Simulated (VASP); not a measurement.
# SiO2 (P4_2/mnm) in VASP: single point with LDA

Aim: the single point of SiO2 with LDA.

Everything below comes from runs of VASP 6.6.1. Logs are shortened: lines on timing, memory, paths and dates and some standing lists are left out, and cuts for length are marked.

## Step 1: The cell of the first run

Symmetry: P4_2/mnm, No. 136, tetragonal system. Conventional cell: a = 4.155 Å, b = 4.155 Å, c = 2.661 Å, α = 90.00°, β = 90.00°, γ = 90.00°. Si (site symmetry mmm) has 6 O at 1.75 to 1.80 Å within 2.3 Å. O (site symmetry m2m) has 3 Si at 1.75 to 1.80 Å and 1 O at 2.28 Å within 2.3 Å.

## Step 2: Single point, LDA

INCAR reads:

```
SYSTEM = SiO2
ALGO = Normal
EDIFF = 1E-6
ENCUT = 600
GGA = CA
GGA_COMPAT = .FALSE.
ISIF = 2
ISMEAR = 0
LASPH = .TRUE.
LCHARG = .TRUE.
LELF = .TRUE.
LREAL = .FALSE.
LVHAR = .TRUE.
LWAVE = .FALSE.
NBANDS = 25
NELM = 120
PREC = Accurate
SIGMA = 0.02
```

KPOINTS reads:

```
k-points
0
G
  6 6 8
  0 0 0
```

POSCAR reads:

```
SiO2
1.0
    4.1549667428      0.0000000000      0.0000000000
    0.0000000000      4.1549667428      0.0000000000
    0.0000000000      0.0000000000      2.6613555789
Si O
2 4
Direct
    0.0000000000      0.0000000000      0.0000000000
    0.5000000000      0.5000000000      0.5000000000
    0.3055701908      0.3055701908      0.0000000000
    0.6944298092      0.6944298092      0.0000000000
    0.1944298092      0.8055701908      0.5000000000
    0.8055701908      0.1944298092      0.5000000000
```

Potentials or basis: VASP PAW LDA potentials, release 64 (Si, O).

Started as:

```
> cat potpaw_LDA.64/Si/POTCAR potpaw_LDA.64/O/POTCAR > POTCAR
> mpirun -np 1 vasp_std > vasp.out
```

OUTCAR:

```text
SYSTEM = SiO2
   EDIFF = 1E-6
   ENCUT = 600
   GGA = CA
   ISIF = 2
   ISMEAR = 0
   LASPH = .TRUE.
   LREAL = .FALSE.
   NELM = 120
   PREC = Accurate

 ion  position               nearest neighbor table
   1  0.000  0.000  0.000-   5 1.75   6 1.75   5 1.75   6 1.75   3 1.80   4 1.80
   2  0.500  0.500  0.500-   3 1.75   4 1.75   3 1.75   4 1.75   5 1.80   6 1.80
   3  0.306  0.306  0.000-   2 1.75   2 1.75   1 1.80
   4  0.694  0.694  0.000-   2 1.75   2 1.75   1 1.80
   5  0.194  0.806  0.500-   1 1.75   1 1.75   2 1.80
   6  0.806  0.194  0.500-   1 1.75   1 1.75   2 1.80

  LATTYP: Found a simple tetragonal cell.
 ALAT       =     4.1549667428
 C/A-ratio  =     0.6405239184

  Lattice vectors:

 A1 = (   4.1549667428,   0.0000000000,   0.0000000000)
 A2 = (   0.0000000000,   4.1549667428,   0.0000000000)
 A3 = (   0.0000000000,   0.0000000000,   2.6613555789)

Analysis of symmetry for initial positions (statically):
=====================================================================
 Subroutine PRICEL returns:
 Original cell was already a primitive cell.

 Routine SETGRP: Setting up the symmetry group for a
 simple tetragonal supercell.

 Subroutine GETGRP returns: Found 16 space group operations
 (whereof  8 operations were pure point group operations)
 out of a pool of 16 trial point group operations.

The static configuration has the point symmetry D_2h.
 The point group associated with its full space group is D_4h.

Analysis of symmetry for dynamics (positions and initial velocities):
=====================================================================
 Subroutine PRICEL returns:
 Original cell was already a primitive cell.

 Routine SETGRP: Setting up the symmetry group for a
 simple tetragonal supercell.

 Subroutine GETGRP returns: Found 16 space group operations
 (whereof  8 operations were pure point group operations)
 out of a pool of 16 trial point group operations.

The dynamic configuration has the point symmetry D_2h.
 The point group associated with its full space group is D_4h.

 Subroutine INISYM returns: Found 16 space group operations
 (whereof  8 operations are pure point group operations),
 and found     1 'primitive' translations

----------------------------------------------------------------------------------------

                                     Primitive cell

  volume of cell :      45.9450

  direct lattice vectors                    reciprocal lattice vectors
     4.154966743  0.000000000  0.000000000     0.240675813  0.000000000  0.000000000
     0.000000000  4.154966743  0.000000000     0.000000000  0.240675813  0.000000000
     0.000000000  0.000000000  2.661355579     0.000000000  0.000000000  0.375748362

  length of vectors
     4.154966743  4.154966743  2.661355579     0.240675813  0.240675813  0.375748362

  position of ions in fractional coordinates (direct lattice)
     0.000000000  0.000000000  0.000000000
     0.500000000  0.500000000  0.500000000
     0.305570191  0.305570191  0.000000000
     0.694429809  0.694429809  0.000000000
     0.194429809  0.805570191  0.500000000
     0.805570191  0.194429809  0.500000000

  ion indices of the primitive-cell ions
   primitive index   ion index
                 1           1
                 2           2
                 3           3
                 4           4
                 5           5
                 6           6

----------------------------------------------------------------------------------------

 KPOINTS: k-points

Automatic generation of k-mesh.
 Grid dimensions read from file:
 generate k-points for:    6    6    8

 Generating k-lattice:

  Cartesian coordinates                     Fractional coordinates (reciprocal lattice)
     0.040112636  0.000000000  0.000000000     0.166666667  0.000000000  0.000000000
     0.000000000  0.040112636  0.000000000     0.000000000  0.166666667  0.000000000
     0.000000000  0.000000000  0.046968545     0.000000000  0.000000000  0.125000000

  Length of vectors
     0.040112636  0.040112636  0.046968545

  Shift w.r.t. Gamma in fractional coordinates (k-lattice)
     0.000000000  0.000000000  0.000000000

 Subroutine IBZKPT returns following result:
 ===========================================

 Found     50 irreducible k-points:

 Following reciprocal coordinates:
            Coordinates               Weight
  0.000000  0.000000  0.000000      1.000000
  0.166667  0.000000  0.000000      4.000000
  0.333333  0.000000  0.000000      4.000000
  0.500000  0.000000  0.000000      2.000000
  0.166667  0.166667  0.000000      4.000000
  0.333333  0.166667  0.000000      8.000000
[... 16 lines left out ...]
  0.333333  0.000000  0.250000      8.000000
  0.500000  0.000000  0.250000      4.000000
 [... further k-points ...]
   k-points           NKPTS =     50   k-points in BZ     NKDIM =     50   number of bands    NBANDS=     25
   number of dos      NEDOS =    301   number of ions     NIONS =      6
   total plane-waves  NPLWV =  31104
   dimension x,y,z NGX =    36 NGY =   36 NGZ =   24
   dimension x,y,z NGXF=    72 NGYF=   72 NGZF=   48
   ions per type =               2   4
   NGX,Y,Z   is equivalent  to a cutoff of  14.40, 14.40, 14.99 a.u.
   NGXF,Y,Z  is equivalent  to a cutoff of  28.81, 28.81, 29.98 a.u.
 SYSTEM =  SiO2
   PREC   = accura    normal or accurate (medium, high low for compatibility)
   ISTART =      0    job   : 0-new  1-cont  2-samecut
   ICHARG =      2    charge: 1-file 2-atom 10-const
   ISPIN  =      1    spin polarized calculation?
   LNONCOLLINEAR =      F non collinear calculations
   LSORBIT =      F    spin-orbit coupling
   LASPH  =      T    aspherical Exc in radial PAW
   ENCUT  =  600.0 eV  44.10 Ry    6.64 a.u.   8.30  8.30  5.32*2*pi/ulx,y,z
   NELM   =    120;   NELMIN=  2; NELMDL= -5     # of ELM steps
   EDIFF  = 0.1E-05   stopping-criterion for ELM
   LREAL  =      F    real-space projection
   EDIFFG = 0.1E-04   stopping-criterion for IOM
   NSW    =      0    number of steps for IOM
   IBRION =     -1    ionic relax: 0-MD 1-quasi-New 2-CG
   NFREE  =      0    steps in history (QN), initial steepest desc. (CG)
   ISIF   =      2    stress and relaxation
   ISYM   =      2    0-nonsym 1-usesym 2-fastsym
   POTIM  = 0.5000    time-step for ionic-motion
   TEBEG  =    0.0;   TEEND  =   0.0 temperature during run
   PSTRESS=    0.0 pullay stress
   NELECT =      32.0000    total number of electrons
   NUPDOWN=      -1.0000    fix difference up-down
   EMIN   =  10.00;   EMAX   =-10.00  energy-range for DOS
   EFERMI =   0.00;   METHOD = LEGACY
   ISMEAR =     0;   SIGMA  =   0.02  broadening in eV -4-tet -1-fermi 0-gaus
   EFERMI_NEDOS =   21; number of points for ismear=-14 and -15
   IALGO  =     38    algorithm
   IMIX   =      4    mixing-type and parameters
     AMIX     =   0.40;   BMIX     =  1.00
     AMIX_MAG =   1.60;   BMIX_MAG =  1.00
  volume/ion in A,a.u.               =       7.66        51.68
  Fermi-wavevector in a.u.,A,eV,Ry     =   1.451149  2.742275 28.651623  2.105835
  Thomas-Fermi vector in A             =   2.568680
   LORBIT       =      0    0 simple, 1 ext, 2 COOP (PROOUT), +10 PAW based schemes
   GGA     = CA    functional components
   LHFCALC =     F    Hartree Fock is set to
   AEXX    =    0.0000 exact exchange contribution
   IVDW    =     0    specifies the selected vdW correction
   LEPSILON=     F    determine dielectric tensor
   LRPA    =     F    only Hartree local field effects (RPA)
 non-spin polarized calculation
 Gauss-broadening in eV      SIGMA  =   0.02
  energy-cutoff  :      600.00
  volume of cell :       45.94
 maximum number of plane-waves:      1556
 NGX is ok and might be reduce to    36
   NGX = 17   NGY = 17   NGZ = 11

 number of electron      31.9999998 magnetization

 Free energy of the ion-electron system (eV)
  ---------------------------------------------------
  ext. energy  EPLUGINS =         0.00000000
  ---------------------------------------------------
  free energy    TOTEN  =       -51.98635653 eV

  energy without entropy =      -51.98635653  energy(sigma->0) =      -51.98635653

 E-fermi :   8.4757     XC(G=0): -12.8028

 val. band max:        8.2947936513   @ k =   0.0000   0.0000   0.0000
 cond. band min:      14.1138090872   @ k =   0.0000   0.0000   0.0000
 fundamental gap:      5.8190154359
 Fermi energy:         8.4756785858

 k-point     1 :       0.0000    0.0000    0.0000
  band No.  band energies     occupation
      1     -14.2655      2.00000
      2     -10.4468      2.00000
      3     -10.4468      2.00000
      4     -10.1801      2.00000
      5      -2.7335      2.00000
      6       1.6976      2.00000
[... 17 lines left out ...]
     24      22.5619      0.00000
     25      23.9189      0.00000

 k-point     2 :       0.1667    0.0000    0.0000
  band No.  band energies     occupation
      1     -14.1145      2.00000
      2     -11.1502      2.00000
      3     -10.3678      2.00000
      4      -9.8024      2.00000
      5      -2.5455      2.00000
      6       0.9463      2.00000
[... 17 lines left out ...]
     24      21.9502      0.00000
     25      23.7233      0.00000

 k-point     3 :       0.3333    0.0000    0.0000
  band No.  band energies     occupation
      1     -13.6722      2.00000
      2     -12.0918      2.00000
      3     -10.1551      2.00000
      4      -9.7082      2.00000
      5      -2.0208      2.00000
      6      -0.1916      2.00000
[... 17 lines left out ...]
     24      22.0544      0.00000
     25      23.0848      0.00000

 k-point     4 :       0.5000    0.0000    0.0000
  band No.  band energies     occupation
      1     -12.9745      2.00000
      2     -12.9745      2.00000
      3      -9.8875      2.00000
      4      -9.8875      2.00000
      5      -1.2185      2.00000
      6      -1.2185      2.00000
[... 17 lines left out ...]
     24      21.6241      0.00000
     25      23.0682      0.00000

 k-point     5 :       0.1667    0.1667    0.0000
  band No.  band energies     occupation
      1     -13.9671      2.00000
      2     -11.3442      2.00000
      3     -10.5559      2.00000
      4      -9.6980      2.00000
      5      -2.3235      2.00000
      6       0.8729      2.00000
[... 17 lines left out ...]
     24      21.7532      0.00000
     25      23.8746      0.00000

 k-point     6 :       0.3333    0.1667    0.0000
  band No.  band energies     occupation
      1     -13.5376      2.00000
      2     -12.0550      2.00000
      3     -10.4345      2.00000
      4      -9.7952      2.00000
      5      -1.7314      2.00000
      6       0.0650      2.00000
[... 17 lines left out ...]
     24      21.8489      0.00000
     25      23.2382      0.00000
[... 393 lines left out ...]
 k-point    21 :       0.0000    0.0000    0.2500
  band No.  band energies     occupation
      1     -13.4356      2.00000
      2     -10.2056      2.00000
      3     -10.0478      2.00000
      4     -10.0478      2.00000
      5      -2.5097      2.00000
      6       1.3234      2.00000
[... 17 lines left out ...]
     24      22.2284      0.00000
     25      22.2335      0.00000

 k-point    22 :       0.1667    0.0000    0.2500
  band No.  band energies     occupation
      1     -13.2971      2.00000
      2     -10.7445      2.00000
      3      -9.9993      2.00000
      4      -9.7713      2.00000
      5      -2.2284      2.00000
      6       0.8180      2.00000
[... 17 lines left out ...]
     24      21.8394      0.00000
     25      22.1898      0.00000

 k-point    23 :       0.3333    0.0000    0.2500
  band No.  band energies     occupation
      1     -12.8949      2.00000
      2     -11.5100      2.00000
      3      -9.8755      2.00000
      4      -9.6724      2.00000
      5      -1.5041      2.00000
      6       0.2588      2.00000
[... 17 lines left out ...]
     24      20.9901      0.00000
     25      21.8704      0.00000

 k-point    24 :       0.5000    0.0000    0.2500
  band No.  band energies     occupation
      1     -12.2716      2.00000
      2     -12.2716      2.00000
      3      -9.7376      2.00000
      4      -9.7376      2.00000
      5      -0.5914      2.00000
      6      -0.5914      2.00000
[... 17 lines left out ...]
     24      20.9819      0.00000
     25      21.7990      0.00000

 [... further k-points ...]

------------------------ aborting loop because EDIFF is reached ----------------------------------------

  FORCE on cell =-STRESS in cart. coord.  units (eV):
  Direction    XX          YY          ZZ          XY          YZ          ZX
  --------------------------------------------------------------------------------------
  -------------------------------------------------------------------------------------
  Total        0.0894955      0.0894955      0.3534309      0.0000000      0.0000000      0.0000000
  in kB        3.1208567      3.1208567     12.3247213      0.0000000      0.0000000      0.0000000
  external PRESSURE =       6.1888116 kB  Pullay stress =       0.0000000 kB

 VOLUME and BASIS-vectors are now :
 -----------------------------------------------------------------------------
  energy-cutoff  :      600.00
  volume of cell :       45.94
      direct lattice vectors                 reciprocal lattice vectors
     4.154966743  0.000000000  0.000000000     0.240675813  0.000000000  0.000000000
     0.000000000  4.154966743  0.000000000     0.000000000  0.240675813  0.000000000
     0.000000000  0.000000000  2.661355579     0.000000000  0.000000000  0.375748362

 POSITION                                       TOTAL-FORCE (eV/Angst)
 -----------------------------------------------------------------------------------
      0.00000      0.00000      0.00000         0.000000     -0.000000      0.000000
      2.07748      2.07748      1.33068         0.000000     -0.000000      0.000000
      1.26963      1.26963      0.00000        -0.023890     -0.023890     -0.000000
      2.88533      2.88533      0.00000         0.023890      0.023890      0.000000
      0.80785      3.34712      1.33068         0.023890     -0.023890     -0.000000
      3.34712      0.80785      1.33068        -0.023890      0.023890      0.000000
 -----------------------------------------------------------------------------------
    total drift:                                0.000000      0.000000      0.000000

  FREE ENERGIE OF THE ION-ELECTRON SYSTEM (eV)
  ---------------------------------------------------
  free  energy   TOTEN  =       -51.9863565312 eV

  energy  without entropy=      -51.9863565312  energy(sigma->0) =      -51.98635653
```

It took 35 s on 1 thread of Intel Xeon (Emerald Rapids), shared host; peak memory 0.18 GiB.

Results:

- Free energy: -51.9864 eV
- Pressure: 0.6 GPa
- Largest force: 0.034 eV/Å
- Band gap on the k mesh: 5.82 eV

Forces in eV/Å, atoms in the order of the input:
```
Si   0.000  0.000  0.000
Si   0.000  0.000  0.000
O   -0.024 -0.024  0.000
O    0.024  0.024  0.000
O    0.024 -0.024  0.000
O   -0.024  0.024  0.000
```

A k mesh can miss the band edges.
